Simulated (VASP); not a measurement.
Set up this calculation in VASP 6.6.1, as the native input.

- Task: single point
- Functional: LDA
- Potentials or basis: VASP PAW LDA potentials, release 64 (Ta_sv_GW, C)
- Cutoff: 700 eV
- k mesh: 10 × 10 × 10
- Occupations: fermi-dirac, width 0.05 eV
- Spin: no spin polarisation
- Dipole correction: no
- Further INCAR settings: ALGO = Normal; EDIFF = 1e-06; NBANDS = 16

The structure of TaC lies in POSCAR:

```
TaC
1.0
    0.0000000000      2.1776199197      2.1776199197
    2.1776199197      0.0000000000      2.1776199197
    2.1776199197      2.1776199197      0.0000000000
Ta C
1 1
Direct
    0.0000000000      0.0000000000      0.0000000000
    0.5000000000      0.5000000000      0.5000000000
```

The input as run:

INCAR

```
SYSTEM = TaC
PREC = Accurate ; ENCUT = 700
EDIFF = 1E-6 ; ISMEAR = -1
SIGMA = 0.05 ; LREAL = .FALSE.
LASPH = .TRUE. ; NELM = 120
ALGO = Normal ; ISIF = 2
LWAVE = .FALSE. ; LCHARG = .FALSE.
NBANDS = 16 ; GGA_COMPAT = .FALSE.
```

KPOINTS

```
regular mesh
0
G
  10 10 10
  0 0 0
```

Potentials or basis: VASP PAW LDA potentials, release 64 (Ta_sv_GW, C).

Command:

```bash
$ cat potpaw_LDA.64/Ta_sv_GW/POTCAR potpaw_LDA.64/C/POTCAR > POTCAR
$ mpirun -np 1 vasp_std > vasp.out
```

Results of the run:

```yaml
Pressure: 16.8 GPa
Band_gap_on_the_k_mesh: zero (an odd number of electrons rules out a gap without spin polarisation)
```

Caveat: the cell stands under pressure; spin-orbit coupling is left out, which moves the levels of the heavy elements; an odd number of electrons without spin polarisation forces a metal; a magnetic or distorted state may lie lower.

Wall time 17 s on 1 thread of Intel(R) Xeon(R) Platinum 8488C (Sapphire Rapids), with other jobs on the host, peak memory 0.17 GiB.
